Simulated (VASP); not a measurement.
# SiS2 (Ibam) in VASP: a series of runs

Runs on SiS2. Level: r2SCAN. Tasks: relaxation of shape and atoms at fixed volume.

All numbers are computed with VASP 6.6.1; they aren't measurements. Logs are shortened: lines on timing, memory, paths and dates and some standing lists are left out, and cuts for length are marked.

### 1 The cell of the first run

The structure is orthorhombic, space group Ibam (No. 72). The conventional cell has a = 6.908 Å, b = 8.723 Å, c = 5.579 Å, α = 90.00°, β = 90.00°, γ = 90.00°. Within 2.8 Å of Si (site symmetry 222) lie 4 S at 2.14 Å and 2 Si at 2.79 Å. S (site symmetry m) has 2 Si at 2.14 Å within 2.8 Å.

### 2 Relaxation of shape and atoms at fixed volume, r2SCAN (28.02 Å³/atom)

File POSCAR:

```
SiS2
1.0
   -3.4540265291      4.3615594332      2.7895703864
    3.4540265291     -4.3615594332      2.7895703864
    3.4540265291      4.3615594332     -2.7895703864
Si S
2 4
Direct
    0.7500000000      0.7500000000      0.0000000000
    0.2500000000      0.2500000000      0.0000000000
    0.8706074917      0.8323730124      0.7029805040
    0.1293925083      0.1676269876      0.2970194960
    0.3706074917      0.6676269876      0.0382344793
    0.6293925083      0.3323730124      0.9617655207
```

File INCAR.step1:

```
ALGO     = Normal         # electronic algorithm
EDIFF    = 1E-5           # SCF threshold, eV
EDIFFG   = -0.005         # ionic threshold
ENCUT    = 550            # plane-wave cutoff, eV
GGA      = PE             # functional
GGA_COMPAT= False        
IBRION   = 2              # ionic algorithm
ISIF     = 3              # what is computed and relaxed
ISMEAR   = 0              # smearing method
LASPH    = True           # aspherical terms in the spheres
LCHARG   = False          # write CHGCAR
LREAL    = False          # projectors in reciprocal space
LWAVE    = True           # write WAVECAR
NELM     = 120            # most SCF steps
NELMIN   = 4            
NSW      = 100            # ionic steps
PREC     = Accurate       # precision mode
SIGMA    = 0.05           # smearing width, eV
```

File INCAR.step2:

```
ALGO     = Normal         # electronic algorithm
EDIFF    = 1E-7           # SCF threshold, eV
EDIFFG   = -0.01          # ionic threshold
ENCUT    = 550            # plane-wave cutoff, eV
GGA_COMPAT= False        
IBRION   = 2              # ionic algorithm
ISIF     = 4              # what is computed and relaxed
ISMEAR   = 0              # smearing method
ISTART   = 1            
LASPH    = True           # aspherical terms in the spheres
LCHARG   = False          # write CHGCAR
LMIXTAU  = True         
LREAL    = False          # projectors in reciprocal space
LWAVE    = False          # write WAVECAR
METAGGA  = R2SCAN         # meta-GGA
NELM     = 120            # most SCF steps
NELMIN   = 4            
NSW      = 60             # ionic steps
PREC     = Accurate       # precision mode
SIGMA    = 0.05           # smearing width, eV
```

File KPOINTS:

```
k-points
0
Gamma
  6 6 6
```

Potentials or basis: VASP PAW PBE potentials, release 64 (Si, S).

Run with:

```
cat potpaw_PBE.64/Si/POTCAR potpaw_PBE.64/S/POTCAR > POTCAR
cp INCAR.step1 INCAR
mpirun -np 1 vasp_std > vasp.out
cp INCAR.step2 INCAR
mpirun -np 1 vasp_std > vasp.out
```

OUTCAR:

```text
EDIFF = 1E-7
   EDIFFG = -0.01
   ENCUT = 550
   IBRION = 2
   ISIF = 4
   ISMEAR = 0
   ISTART = 1
   LASPH = True
   LREAL = False
   METAGGA = R2SCAN
   NELM = 120
   NELMIN = 4
   NSW = 60
   PREC = Accurate

 ion  position               nearest neighbor table
   1  0.750  0.750  0.000-   5 2.14   6 2.14   4 2.14   3 2.14   2 2.79   2 2.79
   2  0.250  0.250  0.000-   5 2.14   6 2.14   3 2.14   4 2.14   1 2.79   1 2.79
   3  0.871  0.832  0.703-   2 2.14   1 2.14
   4  0.129  0.168  0.297-   1 2.14   2 2.14
   5  0.371  0.668  0.038-   1 2.14   2 2.14
   6  0.629  0.332  0.962-   1 2.14   2 2.14

  LATTYP: Found a body centered orthorhombic cell.
 ALAT       =     5.5791407728
 B/A-ratio  =     1.2381930013
 C/A-ratio  =     1.5635237076

  Lattice vectors:

 A1 = (   3.4540265291,  -4.3615594332,   2.7895703864)
 A2 = (  -3.4540265291,  -4.3615594332,  -2.7895703864)
 A3 = (   3.4540265291,   4.3615594332,  -2.7895703864)

Analysis of symmetry for initial positions (statically):
=====================================================================
 Subroutine PRICEL returns:
 Original cell was already a primitive cell.

 Routine SETGRP: Setting up the symmetry group for a
 body centered orthorhombic supercell.

 Subroutine GETGRP returns: Found  8 space group operations
 (whereof  4 operations were pure point group operations)
 out of a pool of  8 trial point group operations.

The static configuration has the point symmetry C_2h.
 The point group associated with its full space group is D_2h.

Analysis of symmetry for dynamics (positions and initial velocities):
=====================================================================
 Subroutine PRICEL returns:
 Original cell was already a primitive cell.

 Routine SETGRP: Setting up the symmetry group for a
 body centered orthorhombic supercell.

 Subroutine GETGRP returns: Found  8 space group operations
 (whereof  4 operations were pure point group operations)
 out of a pool of  8 trial point group operations.

The dynamic configuration has the point symmetry C_2h.
 The point group associated with its full space group is D_2h.

 Subroutine INISYM returns: Found  8 space group operations
 (whereof  4 operations are pure point group operations),
 and found     1 'primitive' translations

----------------------------------------------------------------------------------------

                                     Primitive cell

  volume of cell :     168.0989

  direct lattice vectors                    reciprocal lattice vectors
    -3.454026529  4.361559433  2.789570386     0.000000000  0.114637897  0.179239069
     3.454026529 -4.361559433  2.789570386     0.144758587  0.000000000  0.179239069
     3.454026529  4.361559433 -2.789570386     0.144758587  0.114637897  0.000000000

  length of vectors
     6.223761153  6.223761153  6.223761153     0.212763933  0.230394645  0.184653448

  position of ions in fractional coordinates (direct lattice)
     0.750000000  0.750000000  0.000000000
     0.250000000  0.250000000  0.000000000
     0.870607492  0.832373012  0.702980504
     0.129392508  0.167626988  0.297019496
     0.370607492  0.667626988  0.038234479
     0.629392508  0.332373012  0.961765521

  ion indices of the primitive-cell ions
   primitive index   ion index
                 1           1
                 2           2
                 3           3
                 4           4
                 5           5
                 6           6

----------------------------------------------------------------------------------------

 KPOINTS: k-points

Automatic generation of k-mesh.
 Grid dimensions read from file:
 generate k-points for:    6    6    6

 Generating k-lattice:

  Cartesian coordinates                     Fractional coordinates (reciprocal lattice)
     0.000000000  0.019106316  0.029873178     0.166666667  0.000000000 -0.000000000
     0.024126431  0.000000000  0.029873178     0.000000000  0.166666667 -0.000000000
     0.024126431  0.019106316  0.000000000     0.000000000  0.000000000  0.166666667

  Length of vectors
     0.035460656  0.038399108  0.030775575

  Shift w.r.t. Gamma in fractional coordinates (k-lattice)
     0.000000000  0.000000000  0.000000000

 Subroutine IBZKPT returns following result:
 ===========================================

 Found     46 irreducible k-points:

 Following reciprocal coordinates:
            Coordinates               Weight
  0.000000  0.000000  0.000000      1.000000
  0.166667  0.000000  0.000000      4.000000
  0.333333 -0.000000  0.000000      4.000000
  0.500000  0.000000  0.000000      2.000000
  0.000000  0.166667 -0.000000      4.000000
  0.166667  0.166667 -0.000000      8.000000
[... 16 lines left out ...]
 -0.166667  0.166667  0.166667      2.000000
  0.166667  0.333333  0.166667      4.000000
 [... further k-points ...]
   k-points           NKPTS =     46   k-points in BZ     NKDIM =     46   number of bands    NBANDS=     20
   number of dos      NEDOS =    301   number of ions     NIONS =      6
   total plane-waves  NPLWV = 110592
   dimension x,y,z NGX =    48 NGY =   48 NGZ =   48
   dimension x,y,z NGXF=    96 NGYF=   96 NGZF=   96
   ions per type =               2   4
   NGX,Y,Z   is equivalent  to a cutoff of  12.82, 12.82, 12.82 a.u.
   NGXF,Y,Z  is equivalent  to a cutoff of  25.64, 25.64, 25.64 a.u.
 SYSTEM =  unknown system
   PREC   = accura    normal or accurate (medium, high low for compatibility)
   ISTART =      1    job   : 0-new  1-cont  2-samecut
   ICHARG =      0    charge: 1-file 2-atom 10-const
   ISPIN  =      1    spin polarized calculation?
   LNONCOLLINEAR =      F non collinear calculations
   LSORBIT =      F    spin-orbit coupling
   LASPH  =      T    aspherical Exc in radial PAW
   ENCUT  =  550.0 eV  40.42 Ry    6.36 a.u.  11.90 11.90 11.90*2*pi/ulx,y,z
   NELM   =    120;   NELMIN=  4; NELMDL=  0     # of ELM steps
   EDIFF  = 0.1E-06   stopping-criterion for ELM
   LREAL  =      F    real-space projection
   EDIFFG = -.1E-01   stopping-criterion for IOM
   NSW    =     60    number of steps for IOM
   IBRION =      2    ionic relax: 0-MD 1-quasi-New 2-CG
   NFREE  =      1    steps in history (QN), initial steepest desc. (CG)
   ISIF   =      4    stress and relaxation
   ISYM   =      2    0-nonsym 1-usesym 2-fastsym
   POTIM  = 0.5000    time-step for ionic-motion
   TEBEG  =    0.0;   TEEND  =   0.0 temperature during run
   PSTRESS=    0.0 pullay stress
   NELECT =      32.0000    total number of electrons
   NUPDOWN=      -1.0000    fix difference up-down
   EMIN   =  10.00;   EMAX   =-10.00  energy-range for DOS
   EFERMI =   0.00;   METHOD = LEGACY
   ISMEAR =     0;   SIGMA  =   0.05  broadening in eV -4-tet -1-fermi 0-gaus
   EFERMI_NEDOS =   21; number of points for ismear=-14 and -15
   IALGO  =     38    algorithm
   IMIX   =      4    mixing-type and parameters
     AMIX     =   0.40;   BMIX     =  1.00
     AMIX_MAG =   1.60;   BMIX_MAG =  1.00
  volume/ion in A,a.u.               =      28.02       189.06
  Fermi-wavevector in a.u.,A,eV,Ry     =   0.941752  1.779653 12.066965  0.886897
  Thomas-Fermi vector in A             =   2.069294
   LORBIT       =      0    0 simple, 1 ext, 2 COOP (PROOUT), +10 PAW based schemes
   METAGGA = R2SCAN    functional components
   LHFCALC =     F    Hartree Fock is set to
   AEXX    =    0.0000 exact exchange contribution
   IVDW    =     0    specifies the selected vdW correction
   LEPSILON=     F    determine dielectric tensor
   LRPA    =     F    only Hartree local field effects (RPA)
 conjugate gradient relaxation of ions
 non-spin polarized calculation
 Gauss-broadening in eV      SIGMA  =   0.05
  energy-cutoff  :      550.00
  volume of cell :      168.10
 maximum number of plane-waves:      4951
   NGX = 23   NGY = 23   NGZ = 23

--------------------------------------- Ionic step        1  -------------------------------------------

 number of electron      32.0000000 magnetization

 Free energy of the ion-electron system (eV)
  ---------------------------------------------------
  ext. energy  EPLUGINS =         0.00000000
  ---------------------------------------------------
  free energy    TOTEN  =       -54.16040980 eV

  energy without entropy =      -54.16040980  energy(sigma->0) =      -54.16040980

------------------------ aborting loop because EDIFF is reached ----------------------------------------

  FORCE on cell =-STRESS in cart. coord.  units (eV):
  Direction    XX          YY          ZZ          XY          YZ          ZX
  --------------------------------------------------------------------------------------
  -------------------------------------------------------------------------------------
  Total       -0.2567517     -0.1979414     -0.4553702      0.0000000      0.0000000      0.0000000
  in kB       -2.4471421     -1.8866116     -4.3402069      0.0000000      0.0000000      0.0000000
  external PRESSURE =      -2.8913202 kB  Pullay stress =       0.0000000 kB
[... 105 lines left out ...]
  energy  without entropy=      -54.1610476314  energy(sigma->0) =      -54.16104763

--------------------------------------- Ionic step        4  -------------------------------------------

 number of electron      32.0000001 magnetization

 Free energy of the ion-electron system (eV)
  ---------------------------------------------------
  ext. energy  EPLUGINS =         0.00000000
  ---------------------------------------------------
  free energy    TOTEN  =       -54.16110767 eV

  energy without entropy =      -54.16110767  energy(sigma->0) =      -54.16110767

 E-fermi :   1.0499     XC(G=0):  -7.9383

 val. band max:        0.7848070519   @ k =   0.5000   0.5000   0.5000
 cond. band min:       4.2191244373   @ k =   0.5000   0.5000   0.5000
 fundamental gap:      3.4343173854
 Fermi energy:         1.0499458988

 k-point     1 :       0.0000    0.0000    0.0000
  band No.  band energies     occupation
      1     -14.4324      2.00000
      2     -12.3204      2.00000
      3     -11.6486      2.00000
      4     -11.5414      2.00000
      5      -6.9613      2.00000
      6      -5.1500      2.00000
[... 12 lines left out ...]
     19       5.9314      0.00000
[... 513 lines left out ...]
      4     -11.6974      2.00000
      5      -5.4858      2.00000
      6      -5.4858      2.00000
[... 12 lines left out ...]
     19       5.8868      0.00000
     20       5.8868      0.00000

 [... further k-points ...]

------------------------ aborting loop because EDIFF is reached ----------------------------------------

  FORCE on cell =-STRESS in cart. coord.  units (eV):
  Direction    XX          YY          ZZ          XY          YZ          ZX
  --------------------------------------------------------------------------------------
  -------------------------------------------------------------------------------------
  Total       -0.0515577      0.0049324     -0.0302341     -0.0000000      0.0000000      0.0000000
  in kB       -0.4914051      0.0470119     -0.2881660     -0.0000000      0.0000000      0.0000000
  external PRESSURE =      -0.2441864 kB  Pullay stress =       0.0000000 kB
[... 21 lines left out ...]
  FREE ENERGIE OF THE ION-ELECTRON SYSTEM (eV)
  ---------------------------------------------------
  free  energy   TOTEN  =       -54.1611076722 eV

  energy  without entropy=      -54.1611076722  energy(sigma->0) =      -54.16110767

 reached required accuracy - stopping structural energy minimisation
```

It took 1.5 h on 1 thread of AMD EPYC 9R45 (Zen 5), shared host; peak memory 0.41 GiB.

What came out:

```yaml
Free_energy: -54.1611 eV
Energy_gained_by_relaxing: 0.1 meV/atom
Ionic_steps: 4
Pressure_after_relaxing: 0.0 GPa
Largest_force_after_relaxing: 0.008 eV/Å
Band_gap_on_the_k_mesh: 3.43 eV
```

Forces in eV/Å, atoms in the order of the input:
```
Si   0.000  0.000  0.000
Si   0.000  0.000  0.000
S   -0.007  0.004  0.000
S    0.007 -0.004  0.000
S    0.007  0.004  0.000
S   -0.007 -0.004  0.000
```

Step by step:
| step | energy change (eV) | largest force (eV/Å) | pressure (GPa) | volume (Å³) |
| --- | --- | --- | --- | --- |
| 1 | 0.0000 | 0.0640 | -0.29 | 168.10 |
| 2 | -0.0006 | 0.0080 | -0.06 | 168.10 |
| 3 | -0.0006 | 0.0133 | -0.02 | 168.10 |
| 4 | -0.0007 | 0.0080 | -0.02 | 168.10 |

Final structure:
```
Si S
1.0
    -3.45576    4.36818    2.78394
     3.45576   -4.36818    2.78394
     3.45576    4.36818   -2.78394
Si S
2 4
Direct
  0.75000 0.75000 0.00000
  0.25000 0.25000 0.00000
  0.87095 0.83262 0.70356
  0.12905 0.16738 0.29644
  0.37095 0.66738 0.03833
  0.62905 0.33262 0.96167
```

Caveat: the PAW data sets were made with another functional, which shifts forces and pressure a little. r2SCAN opens gaps a little over a GGA but as a rule still falls short of measured ones.

### 3 Relaxation of shape and atoms at fixed volume, r2SCAN (27.97 Å³/atom)

File POSCAR:

```
SiS2
1.0
   -3.0476354865      4.9586098391      2.7763826332
    3.0476354865     -4.9586098391      2.7763826332
    3.0476354865      4.9586098391     -2.7763826332
Si S
2 4
Direct
    0.7500000000      0.7500000000      0.0000000000
    0.2500000000      0.2500000000      0.0000000000
    0.8855169922      0.8101939930      0.6957109852
    0.1144830078      0.1898060070      0.3042890148
    0.3855169922      0.6898060070      0.0753229992
    0.6144830078      0.3101939930      0.9246770008
```

File INCAR.step1:

```
SYSTEM = SiS2
ALGO = Normal ; EDIFF = 1E-5
EDIFFG = -0.005 ; ENCUT = 550
GGA = PE ; GGA_COMPAT = .False.
IBRION = 2 ; ISIF = 3
ISMEAR = 0 ; LASPH = .True.
LCHARG = .False. ; LREAL = .False.
LWAVE = .True. ; NELM = 120
NELMIN = 4 ; NSW = 100
PREC = Accurate ; SIGMA = 0.05
```

File INCAR.step2:

```
SYSTEM = SiS2
ALGO = Normal ; EDIFF = 1E-7
EDIFFG = -0.01 ; ENCUT = 550
GGA_COMPAT = .False. ; IBRION = 2
ISIF = 4 ; ISMEAR = 0
ISTART = 1 ; LASPH = .True.
LCHARG = .False. ; LMIXTAU = .True.
LREAL = .False. ; LWAVE = .False.
METAGGA = R2SCAN ; NELM = 120
NELMIN = 4 ; NSW = 60
PREC = Accurate ; SIGMA = 0.05
```

File KPOINTS:

```
k-points
0
Gamma
  6 6 6
  0 0 0
```

Potentials or basis: VASP PAW PBE potentials, release 64 (Si, S).

Run with:

```
cat potpaw_PBE.64/Si/POTCAR potpaw_PBE.64/S/POTCAR > POTCAR
cp INCAR.step1 INCAR
mpirun -np 1 vasp_std > vasp.out
cp INCAR.step2 INCAR
mpirun -np 1 vasp_std > vasp.out
```

OUTCAR:

```text
SYSTEM = SiS2
   EDIFF = 1E-7
   EDIFFG = -0.01
   ENCUT = 550
   IBRION = 2
   ISIF = 4
   ISMEAR = 0
   ISTART = 1
   LASPH = .True.
   LREAL = .False.
   METAGGA = R2SCAN
   NELM = 120
   NELMIN = 4
   NSW = 60
   PREC = Accurate

 ion  position               nearest neighbor table
   1  0.750  0.750  0.000-   5 2.13   4 2.13   3 2.13   6 2.13   2 2.78   2 2.78
   2  0.250  0.250  0.000-   6 2.13   3 2.13   4 2.13   5 2.13   1 2.78   1 2.78
   3  0.886  0.810  0.696-   2 2.13   1 2.13
[... 817 lines left out ...]
  -------------------------------------------------------------------------------------
  Total       -0.2422754     -0.2348733     -0.2475691      0.0000000      0.0000000      0.0000000
  in kB       -2.3129044     -2.2422388     -2.3634413      0.0000000      0.0000000      0.0000000
  external PRESSURE =      -2.3061949 kB  Pullay stress =       0.0000000 kB

 VOLUME and BASIS-vectors are now :
 -----------------------------------------------------------------------------
  energy-cutoff  :      550.00
  volume of cell :      167.83
      direct lattice vectors                 reciprocal lattice vectors
    -3.047190229  4.958398733  2.776906543     0.000000000  0.100839006  0.180056474
     3.047190229 -4.958398733  2.776906543     0.164085588  0.000000000  0.180056474
     3.047190229  4.958398733 -2.776906543     0.164085588  0.100839006  0.000000000

 POSITION                                       TOTAL-FORCE (eV/Angst)
 -----------------------------------------------------------------------------------
      3.04719      4.95840      1.38845         0.000000     -0.000000      0.000000
      3.04719      4.95840     -1.38845         0.000000     -0.000000      0.000000
      1.89142      3.82417      2.77691        -0.003046     -0.000668     -0.000000
      1.15577      1.13422      0.00000         0.003046      0.000668      0.000000
      1.15577     -1.13422      2.77691         0.003046     -0.000668      0.000000
      1.89142      6.09262     -0.00000        -0.003046      0.000668     -0.000000
 -----------------------------------------------------------------------------------
    total drift:                               -0.000000     -0.000000      0.000000

  FREE ENERGIE OF THE ION-ELECTRON SYSTEM (eV)
  ---------------------------------------------------
  free  energy   TOTEN  =       -54.1713321446 eV

  energy  without entropy=      -54.1713321446  energy(sigma->0) =      -54.17133214

 reached required accuracy - stopping structural energy minimisation
```

Run time: 1.8 h. Hardware: 1 thread of Oxide Virtual Turin-like, shared host; peak memory 0.43 GiB.

Results:

```yaml
Free_energy: -54.1713 eV
Energy_gained_by_relaxing: 0.0 meV/atom
Ionic_steps: 2
Pressure_after_relaxing: -0.2 GPa
Largest_force_after_relaxing: 0.003 eV/Å
Band_gap_on_the_k_mesh: 3.47 eV (least direct gap 3.68 eV)
```

Forces on the atoms (eV/Å):
```
Si   0.000  0.000  0.000
Si   0.000  0.000  0.000
S   -0.003 -0.001  0.000
S    0.003  0.001  0.000
S    0.003 -0.001  0.000
S   -0.003  0.001  0.000
```

Final structure:
```cif
data_structure
_symmetry_space_group_name_H-M 'P 1'
_symmetry_Int_Tables_number 1
_cell_length_a 6.4484
_cell_length_b 6.4484
_cell_length_c 6.4484
_cell_angle_alpha 123.600
_cell_angle_beta 79.484
_cell_angle_gamma 128.985
_cell_volume 167.83
loop_
_atom_site_label
_atom_site_type_symbol
_atom_site_fract_x
_atom_site_fract_y
_atom_site_fract_z
_atom_site_occupancy
Si1 Si 0.75000 0.75000 0.00000 1
Si2 Si 0.25000 0.25000 0.00000 1
S1 S 0.88563 0.81036 0.69598 1
S2 S 0.11437 0.18964 0.30402 1
S3 S 0.38563 0.68964 0.07527 1
S4 S 0.61437 0.31036 0.92473 1
```

Caveat: the PAW data sets were made with another functional, which shifts forces and pressure a little.
